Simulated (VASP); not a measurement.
# SnO2 (P6_3/mmc) in VASP: relaxation of cell and atoms with PBE

Aim: the relaxation of cell and atoms of SnO2 with PBE.

Everything below comes from runs of VASP 6.6.1. Logs are shortened: lines on timing, memory, paths and dates and some standing lists are left out, and cuts for length are marked.

## (1) The cell of the first run

Symmetry: P6_3/mmc, No. 194, hexagonal system. The conventional cell has a = 3.231 Å, b = 3.231 Å, c = 10.791 Å, α = 90.00°, β = 90.00°, γ = 120.00°. Within 2.8 Å of Sn (site symmetry -3m) lie 6 O at 2.12 Å. Within 2.8 Å of O (site symmetry 3m) lie 3 Sn at 2.12 Å and 3 O at 2.76 Å.

## (2) Relaxation of cell and atoms, PBE

The input, INCAR:

```
SYSTEM = SnO2
PREC     = Accurate       ! precision mode
ENCUT    = 1340           ! plane-wave cutoff, eV
EDIFF    = 1E-7           ! SCF threshold, eV
ISMEAR   = -1             ! smearing method
SIGMA    = 0.05           ! smearing width, eV
LREAL    = .False.        ! projectors in reciprocal space
LASPH    = .True.         ! aspherical terms in the spheres
NELM     = 120            ! most SCF steps
ALGO     = Normal         ! electronic algorithm
ISIF     = 3              ! what is computed and relaxed
LWAVE    = .False.        ! write WAVECAR
LCHARG   = .False.        ! write CHGCAR
GGA      = PE             ! functional
IBRION   = 2              ! ionic algorithm
NSW      = 60             ! ionic steps
EDIFFG   = -0.01          ! ionic threshold
GGA_COMPAT= .False.      
NELMIN   = 4
```

The input, KPOINTS:

```
Automatic mesh
0
Gamma
  7 7 3
  0 0 0
```

The input, POSCAR:

```
SnO2
1.0
    3.2305756168      0.0000000000      0.0000000000
   -1.6152878084      2.7977605530      0.0000000000
    0.0000000000      0.0000000000     10.7905620000
Sn O
2 4
Direct
    0.0000000000      0.0000000000      0.0000000000
    0.0000000000      0.0000000000      0.5000000000
    0.3333333333      0.6666666667      0.9058620000
    0.3333333333      0.6666666667      0.5941380000
    0.6666666667      0.3333333333      0.0941380000
    0.6666666667      0.3333333333      0.4058620000
```

Potentials or basis: VASP PAW PBE potentials, release 64 (Sn_d, O_h).

On the command line:

```console
cat potpaw_PBE.64/Sn_d/POTCAR potpaw_PBE.64/O_h/POTCAR > POTCAR
mpirun -np 1 vasp_std > vasp.out
```

OUTCAR:

```text
SYSTEM = SnO2
   PREC = Accurate
   ENCUT = 1340
   EDIFF = 1E-7
   ISMEAR = -1
   LREAL = .False.
   LASPH = .True.
   NELM = 120
   ISIF = 3
   GGA = PE
   IBRION = 2
   NSW = 60
   EDIFFG = -0.01
   NELMIN = 4

 ion  position               nearest neighbor table
   1  0.000  0.000  0.000-   3 2.12   5 2.12   5 2.12   3 2.12   5 2.12   3 2.12
   2  0.000  0.000  0.500-   4 2.12   6 2.12   6 2.12   4 2.12   6 2.12   4 2.12
   3  0.333  0.667  0.906-   1 2.12   1 2.12   1 2.12
   4  0.333  0.667  0.594-   2 2.12   2 2.12   2 2.12
   5  0.667  0.333  0.094-   1 2.12   1 2.12   1 2.12
   6  0.667  0.333  0.406-   2 2.12   2 2.12   2 2.12

  LATTYP: Found a hexagonal cell.
 ALAT       =     3.2305756168
 C/A-ratio  =     3.3401360253

  Lattice vectors:

 A1 = (   3.2305756168,   0.0000000000,   0.0000000000)
 A2 = (  -1.6152878084,   2.7977605530,   0.0000000000)
 A3 = (   0.0000000000,   0.0000000000,  10.7905620000)

Analysis of symmetry for initial positions (statically):
=====================================================================
 Subroutine PRICEL returns:
 Original cell was already a primitive cell.

 Routine SETGRP: Setting up the symmetry group for a
 hexagonal supercell.

 Subroutine GETGRP returns: Found 24 space group operations
 (whereof 12 operations were pure point group operations)
 out of a pool of 24 trial point group operations.

The static configuration has the point symmetry D_3d.
 The point group associated with its full space group is D_6h.

Analysis of symmetry for dynamics (positions and initial velocities):
=====================================================================
 Subroutine PRICEL returns:
 Original cell was already a primitive cell.

 Routine SETGRP: Setting up the symmetry group for a
 hexagonal supercell.

 Subroutine GETGRP returns: Found 24 space group operations
 (whereof 12 operations were pure point group operations)
 out of a pool of 24 trial point group operations.

The dynamic configuration has the point symmetry D_3d.
 The point group associated with its full space group is D_6h.

 Subroutine INISYM returns: Found 24 space group operations
 (whereof 12 operations are pure point group operations),
 and found     1 'primitive' translations

----------------------------------------------------------------------------------------

[... 91 lines left out ...]
   EDIFF  = 0.1E-06   stopping-criterion for ELM
   LREAL  =      F    real-space projection
   EDIFFG = -.1E-01   stopping-criterion for IOM
   NSW    =     60    number of steps for IOM
   IBRION =      2    ionic relax: 0-MD 1-quasi-New 2-CG
   NFREE  =      1    steps in history (QN), initial steepest desc. (CG)
   ISIF   =      3    stress and relaxation
   ISYM   =      2    0-nonsym 1-usesym 2-fastsym
   POTIM  = 0.5000    time-step for ionic-motion
   TEBEG  =    0.0;   TEEND  =   0.0 temperature during run
   PSTRESS=    0.0 pullay stress
   NELECT =      52.0000    total number of electrons
   NUPDOWN=      -1.0000    fix difference up-down
   EMIN   =  10.00;   EMAX   =-10.00  energy-range for DOS
   EFERMI =   0.00;   METHOD = LEGACY
   ISMEAR =    -1;   SIGMA  =   0.05  broadening in eV -4-tet -1-fermi 0-gaus
   EFERMI_NEDOS =   21; number of points for ismear=-14 and -15
   IALGO  =     38    algorithm
   IMIX   =      4    mixing-type and parameters
     AMIX     =   0.40;   BMIX     =  1.00
     AMIX_MAG =   1.60;   BMIX_MAG =  1.00
  volume/ion in A,a.u.               =      16.25       109.69
  Fermi-wavevector in a.u.,A,eV,Ry     =   1.327490  2.508591 23.976574  1.762228
  Thomas-Fermi vector in A             =   2.456798
   LORBIT       =      0    0 simple, 1 ext, 2 COOP (PROOUT), +10 PAW based schemes
   GGA     = PE    functional components
   LHFCALC =     F    Hartree Fock is set to
   AEXX    =    0.0000 exact exchange contribution
   IVDW    =     0    specifies the selected vdW correction
   LEPSILON=     F    determine dielectric tensor
   LRPA    =     F    only Hartree local field effects (RPA)
 conjugate gradient relaxation of ions
 non-spin polarized calculation
  energy-cutoff  :     1340.00
  volume of cell :       97.53
 maximum number of plane-waves:     10937
 NGX is ok and might be reduce to    40

--------------------------------------- Ionic step        1  -------------------------------------------

 number of electron      52.0000002 magnetization

 Free energy of the ion-electron system (eV)
  ---------------------------------------------------
  ext. energy  EPLUGINS =         0.00000000
  ---------------------------------------------------
  free energy    TOTEN  =       -36.41434934 eV

  energy without entropy =      -36.41434934  energy(sigma->0) =      -36.41434934

------------------------ aborting loop because EDIFF is reached ----------------------------------------

  FORCE on cell =-STRESS in cart. coord.  units (eV):
  Direction    XX          YY          ZZ          XY          YZ          ZX
  --------------------------------------------------------------------------------------
  -------------------------------------------------------------------------------------
  Total       -0.2186278     -0.2186278      0.2064890      0.0000000     -0.0000000      0.0000000
  in kB       -3.5915460     -3.5915460      3.3921343      0.0000000     -0.0000000      0.0000000
  external PRESSURE =      -1.2636526 kB  Pullay stress =       0.0000000 kB
[... 101 lines left out ...]
  FREE ENERGIE OF THE ION-ELECTRON SYSTEM (eV)
  ---------------------------------------------------
  free  energy   TOTEN  =       -36.4150178677 eV

  energy  without entropy=      -36.4150178676  energy(sigma->0) =      -36.41501787

[... ionic steps 4 to 10 ...]

--------------------------------------- Ionic step       11  -------------------------------------------

 number of electron      52.0000003 magnetization

------------------------ aborting loop because EDIFF is reached ----------------------------------------
[... 75 lines left out ...]
--------------------------------------- Ionic step       13  -------------------------------------------

 number of electron      52.0000002 magnetization

 Free energy of the ion-electron system (eV)
  ---------------------------------------------------
  ext. energy  EPLUGINS =         0.00000000
  ---------------------------------------------------
  free energy    TOTEN  =       -36.42430026 eV

  energy without entropy =      -36.42430026  energy(sigma->0) =      -36.42430026

 E-fermi :   2.9914     XC(G=0):  -8.8640

 val. band max:        1.7922370996   @ k =   0.2857   0.1429   0.0000
 cond. band min:       4.0752146674   @ k =   0.0000   0.0000   0.0000
 fundamental gap:      2.2829775678
 Fermi energy:         2.9913692727

 k-point     1 :       0.0000    0.0000    0.0000
  band No.  band energies     occupation
      1     -18.1412      2.00000
      2     -18.1409      2.00000
      3     -17.9256      2.00000
      4     -17.9256      2.00000
      5     -17.9256      2.00000
      6     -17.9256      2.00000
[... 566 lines left out ...]
  FREE ENERGIE OF THE ION-ELECTRON SYSTEM (eV)
  ---------------------------------------------------
  free  energy   TOTEN  =       -36.4243002634 eV

  energy  without entropy=      -36.4243002634  energy(sigma->0) =      -36.42430026

 reached required accuracy - stopping structural energy minimisation
```

OSZICAR:

```text
N       E                     dE             d eps       ncg     rms          rms(c)
DAV:   1     0.958832832447E+03    0.95883E+03   -0.43377E+04  1069   0.435E+03
DAV:   2     0.193560493016E+03   -0.76527E+03   -0.74414E+03  1046   0.104E+03
DAV:   3    -0.188279361946E+02   -0.21239E+03   -0.20651E+03  1273   0.325E+02
DAV:   4    -0.415565280200E+02   -0.22729E+02   -0.22486E+02  1241   0.105E+02
[... 133 lines left out ...]
DAV:   3    -0.364243088258E+02    0.95812E-04   -0.30222E-04  1370   0.233E-01    0.168E-02
DAV:   4    -0.364243042866E+02    0.45392E-05   -0.39933E-05  1337   0.584E-02    0.677E-03
DAV:   5    -0.364243012348E+02    0.30518E-05   -0.37805E-06  1489   0.205E-02    0.234E-03
DAV:   6    -0.364243003633E+02    0.87148E-06   -0.85561E-07  1226   0.993E-03    0.918E-04
DAV:   7    -0.364243002634E+02    0.99934E-07   -0.62829E-08   755   0.310E-03
  13 F= -.36424300E+02 E0= -.36424300E+02  d E =-.341199E-03
```

CONTCAR:

```text
SnO2
   1.00000000000000
     3.2277315002097273    0.0000000000000000   -0.0000000000000000
    -1.6138657501048637    2.7952974757814850    0.0000000000000000
    -0.0000000000000000    0.0000000000000000   11.3648856503181044
  Sn              O
     2     4
Direct
     0.0000000000000000    0.0000000000000000    0.0000000000000000
     0.0000000000000000    0.0000000000000000    0.5000000000000000
     0.3333333332999970    0.6666666667000030    0.9107062320116837
     0.3333333332999970    0.6666666667000030    0.5892937679883163
     0.6666666667000030    0.3333333332999970    0.0892937679883163
     0.6666666667000030    0.3333333332999970    0.4107062320116837

  0.00000000E+00  0.00000000E+00  0.00000000E+00
  0.00000000E+00  0.00000000E+00  0.00000000E+00
  0.00000000E+00  0.00000000E+00  0.00000000E+00
  0.00000000E+00  0.00000000E+00  0.00000000E+00
  0.00000000E+00  0.00000000E+00  0.00000000E+00
  0.00000000E+00  0.00000000E+00  0.00000000E+00
```

Wall time 47 min (1 thread of AMD EPYC 7R43 (Zen 3), shared host); peak memory 0.62 GiB.

Results:

```
Free energy                           : -36.4243 eV
Relaxed volume                        : 17.09 Å³/atom
Relaxed cell                          : a = 3.228 Å, b = 3.228 Å, c = 11.365 Å, α = 90.00°, β = 90.00°, γ = 120.00°
Space group after relaxing (to 0.1 Å) : P6_3/mmc (No. 194)
Energy gained by relaxing             : 1.7 meV/atom
Ionic steps                           : 13
Pressure after relaxing               : 0.1 GPa
Largest force after relaxing          : 0.004 eV/Å
Band gap on the k mesh                : 2.28 eV (least direct gap 2.70 eV)
```

Forces on the atoms (eV/Å):
```
Sn   0.000  0.000  0.000
Sn   0.000  0.000  0.000
O    0.000  0.000 -0.004
O    0.000  0.000  0.004
O    0.000  0.000  0.004
O    0.000  0.000 -0.004
```

Step by step:
| step | energy change (eV) | largest force (eV/Å) | pressure (GPa) | volume (Å³) |
| --- | --- | --- | --- | --- |
| 1 | 0.0000 | 0.0439 | -0.13 | 97.53 |
| 2 | -0.0007 | 0.0032 | 0.45 | 97.35 |
| 3 | -0.0007 | 0.0073 | 0.39 | 97.37 |
| 4 | -0.0013 | 0.0161 | 0.35 | 97.54 |
| 5 | -0.0029 | 0.0422 | 0.26 | 98.08 |
| 6 | -0.0041 | 0.0953 | 0.10 | 99.15 |
| 7 | -0.0051 | 0.0867 | 0.07 | 99.44 |
| 8 | -0.0074 | 0.0605 | -0.03 | 100.33 |
| 9 | -0.0093 | 0.0047 | -0.20 | 102.11 |
| 10 | -0.0095 | 0.0450 | 0.28 | 102.28 |
| 11 | -0.0096 | 0.0285 | 0.11 | 102.22 |
| 12 | -0.0099 | 0.0089 | 0.07 | 102.48 |
| 13 | -0.0100 | 0.0042 | 0.08 | 102.54 |

Final structure:
```
CELL_PARAMETERS angstrom
3.22773 0.00000 0.00000
-1.61387 2.79530 0.00000
0.00000 0.00000 11.36489
ATOMIC_POSITIONS crystal
Sn 0.00000 0.00000 0.00000
Sn 0.00000 0.00000 0.50000
O 0.33333 0.66667 0.91071
O 0.33333 0.66667 0.58929
O 0.66667 0.33333 0.08929
O 0.66667 0.33333 0.41071
```

Levels at points of the mesh, in eV from the valence-band top:
| k point | band 22 | band 23 | band 24 | band 25 | band 26 | band 27 | band 28 | band 29 | band 30 | band 31 |
| --- | --- | --- | --- | --- | --- | --- | --- | --- | --- | --- |
| (0.00, 0.00, 0.00) | -0.79 | -0.79 | -0.78 | -0.78 | -0.41 | 2.28 | 2.83 | 5.55 | 5.83 | 9.66 |

Caveat: spin-orbit coupling is left out, which moves the levels of the heavy elements.
